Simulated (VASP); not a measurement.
# In3PN2 (P-3m1) in VASP: further runs

Runs on In3PN2. Level: PBE. Tasks: single point, relaxation of cell and atoms.

Program: VASP 6.6.1. These are calculated values, not measurements. Logs are shortened: lines on timing, memory, paths and dates and some standing lists are left out, and cuts for length are marked.

**1. The cell of the first run**

The structure is trigonal, space group P-3m1 (No. 164). Conventional cell: a = 3.524 Å, b = 3.524 Å, c = 8.838 Å, α = 90.00°, β = 90.00°, γ = 120.00°. Within 3.6 Å of In (site symmetry 3m) lie 3 N at 2.40 Å and 3 P at 2.72 Å and 9 In at 3.31 to 3.52 Å. Within 3.6 Å of In (site symmetry -3m) lie 6 N at 2.44 Å and 12 In at 3.31 to 3.52 Å. P (site symmetry -3m) has 6 In at 2.72 Å and 6 P at 3.52 Å and 6 N at 3.69 Å within 3.7 Å. Within 3.2 Å of N (site symmetry 3m) lie 6 In at 2.40 to 2.44 Å.

The cell was generated, and may not be a known phase.

**2. Single point, PBE**

Input file INCAR:

```
PREC = Accurate
ENCUT = 600
EDIFF = 1E-6
ISMEAR = 0
SIGMA = 0.15
LREAL = False
LASPH = True
NELM = 120
ALGO = Normal
ISIF = 2
LWAVE = False
LCHARG = False
GGA = PE
NBANDS = 36
GGA_COMPAT = False
```

Input file KPOINTS:

```
Automatic mesh
0
Gamma
  3 3 2
```

Input file POSCAR:

```
In3PN2
1.0
    3.5242249547      0.0000000000      0.0000000000
   -1.7621124774      3.0520683394      0.0000000000
    0.0000000000      0.0000000000      8.8375369287
In P N
3 1 2
Direct
    0.3333333333      0.6666666667      0.7953127734
    0.6666666667      0.3333333333      0.2046872266
    0.0000000000      0.0000000000      0.5000000000
    0.0000000000      0.0000000000      0.0000000000
    0.3333333333      0.6666666667      0.3478015980
    0.6666666667      0.3333333333      0.6521984020
```

Potentials or basis: VASP PAW PBE potentials, release 64 (In_d, P, N).

The run is started by

```sh
cat potpaw_PBE.64/In_d/POTCAR potpaw_PBE.64/P/POTCAR potpaw_PBE.64/N/POTCAR > POTCAR
mpirun -np 1 vasp_std > vasp.out
```

OUTCAR:

```text
PREC = Accurate
   ENCUT = 600
   EDIFF = 1E-6
   ISMEAR = 0
   LREAL = False
   LASPH = True
   NELM = 120
   ISIF = 2
   GGA = PE

 ion  position               nearest neighbor table
   1  0.333  0.667  0.795-   6 2.40   6 2.40   6 2.40   4 2.72   4 2.72   4 2.72   3 3.31   3 3.31
                             3 3.31
   2  0.667  0.333  0.205-   5 2.40   5 2.40   5 2.40   4 2.72   4 2.72   4 2.72   3 3.31   3 3.31
                             3 3.31
   3  0.000  0.000  0.500-   5 2.44   6 2.44   6 2.44   5 2.44   6 2.44   5 2.44   1 3.31   2 3.31
                             1 3.31   2 3.31   2 3.31   1 3.31
   4  0.000  0.000  0.000-   1 2.72   2 2.72   2 2.72   1 2.72   2 2.72   1 2.72
   5  0.333  0.667  0.348-   2 2.40   2 2.40   2 2.40   3 2.44   3 2.44   3 2.44
   6  0.667  0.333  0.652-   1 2.40   1 2.40   1 2.40   3 2.44   3 2.44   3 2.44

  LATTYP: Found a hexagonal cell.
 ALAT       =     3.5242249547
 C/A-ratio  =     2.5076540352

  Lattice vectors:

 A1 = (   3.5242249547,   0.0000000000,   0.0000000000)
 A2 = (  -1.7621124774,   3.0520683394,   0.0000000000)
 A3 = (   0.0000000000,   0.0000000000,   8.8375369287)

Analysis of symmetry for initial positions (statically):
=====================================================================
 Subroutine PRICEL returns:
 Original cell was already a primitive cell.

 Routine SETGRP: Setting up the symmetry group for a
 hexagonal supercell.

 Subroutine GETGRP returns: Found 12 space group operations
 (whereof 12 operations were pure point group operations)
 out of a pool of 24 trial point group operations.

The static configuration has the point symmetry D_3d.

Analysis of symmetry for dynamics (positions and initial velocities):
=====================================================================
 Subroutine PRICEL returns:
 Original cell was already a primitive cell.

 Routine SETGRP: Setting up the symmetry group for a
 hexagonal supercell.

 Subroutine GETGRP returns: Found 12 space group operations
 (whereof 12 operations were pure point group operations)
 out of a pool of 24 trial point group operations.

The dynamic configuration has the point symmetry D_3d.

 Subroutine INISYM returns: Found 12 space group operations
 (whereof 12 operations are pure point group operations),
 and found     1 'primitive' translations

----------------------------------------------------------------------------------------

                                     Primitive cell

  volume of cell :      95.0581

  direct lattice vectors                    reciprocal lattice vectors
     3.524224955  0.000000000  0.000000000     0.283750332  0.163823330  0.000000000
    -1.762112477  3.052068339  0.000000000     0.000000000  0.327646661  0.000000000
     0.000000000  0.000000000  8.837536929     0.000000000  0.000000000  0.113153700

  length of vectors
     3.524224955  3.524224955  8.837536929     0.327646661  0.327646661  0.113153700

  position of ions in fractional coordinates (direct lattice)
     0.333333333  0.666666667  0.795312773
     0.666666667  0.333333333  0.204687227
     0.000000000  0.000000000  0.500000000
     0.000000000  0.000000000  0.000000000
     0.333333333  0.666666667  0.347801598
     0.666666667  0.333333333  0.652198402

  ion indices of the primitive-cell ions
   primitive index   ion index
                 1           1
                 2           2
                 3           3
                 4           4
                 5           5
                 6           6

----------------------------------------------------------------------------------------

 KPOINTS: Automatic mesh

Automatic generation of k-mesh.
 Grid dimensions read from file:
 generate k-points for:    3    3    2

 Generating k-lattice:

  Cartesian coordinates                     Fractional coordinates (reciprocal lattice)
     0.094583444  0.054607777  0.000000000     0.333333333  0.000000000  0.000000000
     0.000000000  0.109215554  0.000000000     0.000000000  0.333333333  0.000000000
     0.000000000  0.000000000  0.056576850     0.000000000  0.000000000  0.500000000

  Length of vectors
     0.109215554  0.109215554  0.056576850

  Shift w.r.t. Gamma in fractional coordinates (k-lattice)
     0.000000000  0.000000000  0.000000000

 Subroutine IBZKPT returns following result:
 ===========================================

 Found      6 irreducible k-points:

 Following reciprocal coordinates:
            Coordinates               Weight
  0.000000  0.000000  0.000000      1.000000
  0.333333 -0.000000  0.000000      6.000000
  0.333333  0.333333  0.000000      2.000000
  0.000000  0.000000  0.500000      1.000000
  0.333333 -0.000000  0.500000      6.000000
  0.333333  0.333333  0.500000      2.000000
   k-points           NKPTS =      6   k-points in BZ     NKDIM =      6   number of bands    NBANDS=     36
   number of dos      NEDOS =    301   number of ions     NIONS =      6
   total plane-waves  NPLWV =  56448
   dimension x,y,z NGX =    28 NGY =   28 NGZ =   72
   dimension x,y,z NGXF=    56 NGYF=   56 NGZF=  144
   ions per type =               3   1   2
   NGX,Y,Z   is equivalent  to a cutoff of  13.21, 13.21, 13.54 a.u.
   NGXF,Y,Z  is equivalent  to a cutoff of  26.42, 26.42, 27.09 a.u.
 SYSTEM =  unknown system
   PREC   = accura    normal or accurate (medium, high low for compatibility)
   ISTART =      0    job   : 0-new  1-cont  2-samecut
   ICHARG =      2    charge: 1-file 2-atom 10-const
   ISPIN  =      1    spin polarized calculation?
   LNONCOLLINEAR =      F non collinear calculations
   LSORBIT =      F    spin-orbit coupling
   LASPH  =      T    aspherical Exc in radial PAW
   ENCUT  =  600.0 eV  44.10 Ry    6.64 a.u.   7.04  7.04 17.65*2*pi/ulx,y,z
   NELM   =    120;   NELMIN=  2; NELMDL= -5     # of ELM steps
   EDIFF  = 0.1E-05   stopping-criterion for ELM
   LREAL  =      F    real-space projection
   EDIFFG = 0.1E-04   stopping-criterion for IOM
   NSW    =      0    number of steps for IOM
   IBRION =     -1    ionic relax: 0-MD 1-quasi-New 2-CG
   NFREE  =      0    steps in history (QN), initial steepest desc. (CG)
   ISIF   =      2    stress and relaxation
   ISYM   =      2    0-nonsym 1-usesym 2-fastsym
   POTIM  = 0.5000    time-step for ionic-motion
   TEBEG  =    0.0;   TEEND  =   0.0 temperature during run
   PSTRESS=    0.0 pullay stress
   NELECT =      54.0000    total number of electrons
   NUPDOWN=      -1.0000    fix difference up-down
   EMIN   =  10.00;   EMAX   =-10.00  energy-range for DOS
   EFERMI =   0.00;   METHOD = LEGACY
   ISMEAR =     0;   SIGMA  =   0.15  broadening in eV -4-tet -1-fermi 0-gaus
   EFERMI_NEDOS =   21; number of points for ismear=-14 and -15
   IALGO  =     38    algorithm
   IMIX   =      4    mixing-type and parameters
     AMIX     =   0.40;   BMIX     =  1.00
     AMIX_MAG =   1.60;   BMIX_MAG =  1.00
  volume/ion in A,a.u.               =      15.84       106.91
  Fermi-wavevector in a.u.,A,eV,Ry     =   1.355844  2.562174 25.011765  1.838313
  Thomas-Fermi vector in A             =   2.482897
   LORBIT       =      0    0 simple, 1 ext, 2 COOP (PROOUT), +10 PAW based schemes
   GGA     = PE    functional components
   LHFCALC =     F    Hartree Fock is set to
   AEXX    =    0.0000 exact exchange contribution
   IVDW    =     0    specifies the selected vdW correction
   LEPSILON=     F    determine dielectric tensor
   LRPA    =     F    only Hartree local field effects (RPA)
 non-spin polarized calculation
 Gauss-broadening in eV      SIGMA  =   0.15
  energy-cutoff  :      600.00
  volume of cell :       95.06
 maximum number of plane-waves:      3192
   NGX = 15   NGY = 15   NGZ = 35

 number of electron      54.0000007 magnetization

 Free energy of the ion-electron system (eV)
  ---------------------------------------------------
  ext. energy  EPLUGINS =         0.00000000
  ---------------------------------------------------
  free energy    TOTEN  =       -26.96647264 eV

  energy without entropy =      -26.92020335  energy(sigma->0) =      -26.94333800

 E-fermi :   8.6185     XC(G=0): -11.2348

 val. band max:        8.5587116045   @ k =   0.3333  -0.0000   0.0000
 cond. band min:       9.0656949384   @ k =   0.0000   0.0000   0.5000
 fundamental gap:      0.5069833339
 Fermi energy:         8.6184705332

 k-point     1 :       0.0000    0.0000    0.0000
  band No.  band energies     occupation
      1      -6.5248      2.00000
      2      -6.0706      2.00000
      3      -6.0591      2.00000
      4      -6.0302      2.00000
      5      -6.0302      2.00000
      6      -5.9855      2.00000
[... 28 lines left out ...]
     35      15.4063      0.00000
     36      15.4326      0.00000

 k-point     2 :       0.3333   -0.0000    0.0000
  band No.  band energies     occupation
      1      -6.9367      2.00000
      2      -6.5638      2.00000
      3      -6.0808      2.00000
      4      -6.0333      2.00000
      5      -6.0196      2.00000
      6      -5.9866      2.00000
[... 28 lines left out ...]
     35      14.8621      0.00000
     36      15.3243      0.00000

 k-point     3 :       0.3333    0.3333    0.0000
  band No.  band energies     occupation
      1      -6.8665      2.00000
      2      -6.8665      2.00000
      3      -6.1867      2.00000
      4      -6.0027      2.00000
      5      -5.9758      2.00000
      6      -5.9758      2.00000
[... 28 lines left out ...]
     35      15.7745      0.00000
     36      15.7745      0.00000

 k-point     4 :       0.0000    0.0000    0.5000
  band No.  band energies     occupation
      1      -6.4831      2.00000
      2      -6.0667      2.00000
      3      -6.0498      2.00000
      4      -6.0409      2.00000
      5      -6.0409      2.00000
      6      -5.9707      2.00000
[... 28 lines left out ...]
     35      16.5640      0.00000
     36      16.9300      0.00000

 k-point     5 :       0.3333   -0.0000    0.5000
  band No.  band energies     occupation
      1      -6.9195      2.00000
      2      -6.6087      2.00000
      3      -6.0766      2.00000
      4      -6.0491      2.00000
      5      -6.0384      2.00000
      6      -5.9850      2.00000
[... 28 lines left out ...]
     35      14.9070      0.00000
     36      15.7473      0.00000

 k-point     6 :       0.3333    0.3333    0.5000
  band No.  band energies     occupation
      1      -6.8661      2.00000
      2      -6.8661      2.00000
      3      -6.1628      2.00000
      4      -6.0644      2.00000
      5      -5.9590      2.00000
      6      -5.9590      2.00000
[... 28 lines left out ...]
     35      14.8074      0.00000
     36      15.6938      0.00000

------------------------ aborting loop because EDIFF is reached ----------------------------------------

  FORCE on cell =-STRESS in cart. coord.  units (eV):
  Direction    XX          YY          ZZ          XY          YZ          ZX
  --------------------------------------------------------------------------------------
  -------------------------------------------------------------------------------------
  Total        0.0099363      0.0099363      0.3425501     -0.0000000      0.0000000     -0.0000000
  in kB        0.1674737      0.1674737      5.7735858     -0.0000000      0.0000000     -0.0000000
  external PRESSURE =       2.0361778 kB  Pullay stress =       0.0000000 kB

 VOLUME and BASIS-vectors are now :
 -----------------------------------------------------------------------------
  energy-cutoff  :      600.00
  volume of cell :       95.06
      direct lattice vectors                 reciprocal lattice vectors
     3.524224955  0.000000000  0.000000000     0.283750332  0.163823330  0.000000000
    -1.762112477  3.052068339  0.000000000     0.000000000  0.327646661  0.000000000
     0.000000000  0.000000000  8.837536929     0.000000000  0.000000000  0.113153700

 POSITION                                       TOTAL-FORCE (eV/Angst)
 -----------------------------------------------------------------------------------
     -0.00000      2.03471      7.02861        -0.000000     -0.000000      0.004842
      1.76211      1.01736      1.80893        -0.000000      0.000000     -0.004842
      0.00000      0.00000      4.41877         0.000000      0.000000      0.000000
      0.00000      0.00000      0.00000         0.000000      0.000000      0.000000
     -0.00000      2.03471      3.07371         0.000000     -0.000000      0.005143
      1.76211      1.01736      5.76383         0.000000      0.000000     -0.005143
 -----------------------------------------------------------------------------------
    total drift:                                0.000000      0.000000      0.000000

  FREE ENERGIE OF THE ION-ELECTRON SYSTEM (eV)
  ---------------------------------------------------
  free  energy   TOTEN  =       -26.9664726362 eV

  energy  without entropy=      -26.9202033539  energy(sigma->0) =      -26.94333800
```

Wall time 19 s (1 thread of Intel Xeon 8481C, shared host); peak memory 0.23 GiB.

What came out:

- Free energy: -26.9665 eV
- Pressure: 0.2 GPa
- Largest force: 0.005 eV/Å
- Band gap on the k mesh: zero (bands 27 and 28 overlap by 0.84 eV)

Forces in eV/Å, atoms in the order of the input:
```
In   0.000  0.000  0.005
In   0.000  0.000 -0.005
In   0.000  0.000  0.000
P    0.000  0.000  0.000
N    0.000  0.000  0.005
N    0.000  0.000 -0.005
```

Caveat: the k points lie up to 0.69 Å⁻¹ apart, too coarse for converged energies and pressures of a metal; spin-orbit coupling is left out, which moves the levels of the heavy elements.

**3. Relaxation of cell and atoms, PBE**

This run uses another cell than the first one, of 16.69 Å³/atom.

Input file INCAR:

```
SYSTEM = In3PN2
  ALGO = Normal
  EDIFF = 1E-7
  EDIFFG = -0.08
  ENCUT = 600
  GGA = PE
  GGA_COMPAT = .False.
  IBRION = 2
  ISIF = 3
  ISMEAR = 0
  LASPH = .True.
  LCHARG = .False.
  LREAL = .False.
  LWAVE = .False.
  NELM = 120
  NELMIN = 4
  NSW = 36
  PREC = Accurate
  SIGMA = 0.15
```

Input file KPOINTS:

```
k-points
0
Gamma
  3 3 2
  0 0 0
```

Input file POSCAR:

```
In3PN2
1.0
    4.0384056400      0.0000000000      0.0000000000
   -2.0192028200      3.4973618800      0.0000000000
    0.0000000000      0.0000000000      7.0914103800
In P N
3 1 2
Direct
    0.6666666700      0.3333333300      0.8504758500
    0.3333333300      0.6666666700      0.1495241500
    0.0000000000      0.0000000000      0.0000000000
    0.0000000000      0.0000000000      0.5000000000
    0.6666666700      0.3333333300      0.1857560900
    0.3333333300      0.6666666700      0.8142439100
```

Potentials or basis: VASP PAW PBE potentials, release 64 (In_d, P, N).

The run is started by

```sh
cat potpaw_PBE.64/In_d/POTCAR potpaw_PBE.64/P/POTCAR potpaw_PBE.64/N/POTCAR > POTCAR
mpirun -np 1 vasp_std > vasp.out
```

It used 750 s of CPU time on 1 thread of Intel Xeon 8481C, on a shared host.

It converged, with:

```
Free energy                           : -26.9585 eV
Relaxed volume                        : 15.84 Å³/atom
Relaxed cell                          : a = 3.523 Å, b = 3.523 Å, c = 8.845 Å, α = 90.00°, β = 90.00°, γ = 120.00°
Space group after relaxing (to 0.1 Å) : P-3m1 (No. 164)
Energy gained by relaxing             : 1337.5 meV/atom
Ionic steps                           : 25
Pressure after relaxing               : 0.0 GPa
Largest force after relaxing          : 0.006 eV/Å
Band gap on the k mesh                : zero (bands 27 and 28 overlap by 0.84 eV)
```

Forces on the atoms (eV/Å):
```
In   0.000  0.000  0.000
In   0.000  0.000  0.000
In   0.000  0.000  0.000
P    0.000  0.000  0.000
N    0.000  0.000  0.006
N    0.000  0.000 -0.006
```

Stress tensor (GPa, compression positive):
```
 0.08  0.00  0.00
 0.00  0.08  0.00
 0.00  0.00 -0.01
```

The path:
```
step  energy change (eV)  largest force (eV/Å)  pressure (GPa)  volume (Å³)
   1              0.0000                5.7971           24.29       100.16
   2             -1.9136                0.8821          -10.01       141.39
   3             -2.4563                1.9368           -4.28       124.53
   4             -2.4564                1.9831           -3.99       124.01
   5             -3.1454                1.9355           -3.62       119.30
   6             -4.9846                2.0155           -1.63       105.77
   7             -4.8042                3.7695           32.07        81.33
   8             -5.9723                1.9385            0.06        99.01
   9             -6.6810                0.4928            8.11        89.93
  10             -6.9245                1.3256            5.07        92.63
  11             -6.9311                1.2349            5.26        92.31
  12             -7.2942                0.9606           -0.79        96.85
  13             -7.4490                0.5072           -8.80       105.90
  14             -7.4776                0.6163           -6.95       103.25
  15             -7.7396                0.5234           -6.13       101.73
  16             -7.9353                0.3134           -4.16        99.54
  17             -7.9531                0.2815           -3.08        98.61
  18             -7.9529                0.2652           -3.24        98.75
  19             -7.9968                0.3238           -0.80        96.22
  20             -8.0019                0.3446            0.41        95.10
  21             -8.0110                0.2438            0.29        95.07
  22             -8.0222                0.1242            0.01        94.97
  23             -8.0222                0.1267            0.02        94.98
  24             -8.0239                0.0839            0.03        95.00
  25             -8.0251                0.0059            0.05        95.05
```

Final structure:
```
In P N
1.0
     3.52271    0.00000    0.00000
    -1.76136    3.05076    0.00000
     0.00000    0.00000    8.84454
In P N
3 1 2
Direct
  0.66667 0.33333 0.70467
  0.33333 0.66667 0.29533
  0.00000 0.00000 0.00000
  0.00000 0.00000 0.50000
  0.66667 0.33333 0.15202
  0.33333 0.66667 0.84798
```

Levels at points of the mesh, in eV from the Fermi level:
| k point | band 24 | band 25 | band 26 | band 27 | band 28 | band 29 | band 30 | band 31 |
| --- | --- | --- | --- | --- | --- | --- | --- | --- |
| (0.00, 0.00, 0.00) | -1.32 | -1.32 | -1.31 | 0.78 | 0.78 | 1.29 | 3.98 | 5.14 |
| (0.00, 0.00, 0.50) | -1.33 | -1.33 | 0.44 | 0.66 | 0.80 | 0.80 | 3.79 | 5.59 |

Caveat: the k points lie up to 0.69 Å⁻¹ apart in the final cell, too coarse for converged energies and pressures of a metal; a cell axis changed by over 15 % at a fixed basis, so the end point is rough; spin-orbit coupling is left out, which moves the levels of the heavy elements.

The gap in the log of VASP goes by the Fermi energy; the results here count the filled bands.